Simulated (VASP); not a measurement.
Runs of VASP 6.6.1 on C. The structure is that of space group Fd-3m (No. 227), or close to it. The cells are those of the table. 

| task | cell | gap on the mesh (eV) | pressure (GPa) |
| --- | --- | --- | --- |
| relaxation of cell and atoms | relaxed from a = 2.522 Å, angles 60.0°, 2 atoms | (a) | 0.0 |
| single point | a = 2.447 Å, angles 60.0°, 2 atoms | 4.33 | 48.8 |
| single point | a = 2.575 Å, angles 60.0°, 2 atoms | 4.00 | -22.8 |
| single point | a = 2.474 Å, angles 60.0°, 2 atoms | 4.26 | (b) |

Alike in all rows: level PBE; potentials or basis VASP PAW PBE potentials, release 64 (C); no spin polarisation; k mesh 16 × 16 × 16; cutoff (eV) 600; smearing gaussian 0.02 eV.

Fill in the values left out.

(a) 4.12; (b) 30.2.

Caveats: the cell stands under pressure (at least some runs); the cell stands under tension (at least some runs).

A k mesh can miss the band edges.

Wall-clock times with 2 atoms in the input: PBE cell relaxation, 22 s; PBE single point (3 runs), 16 to 23 s each. They ran on one MPI rank of Intel Xeon 8481C. Launch command: `mpirun -np 1 vasp_std > vasp.out`. Each time covers all that its run computed. The hosts were shared with other jobs.
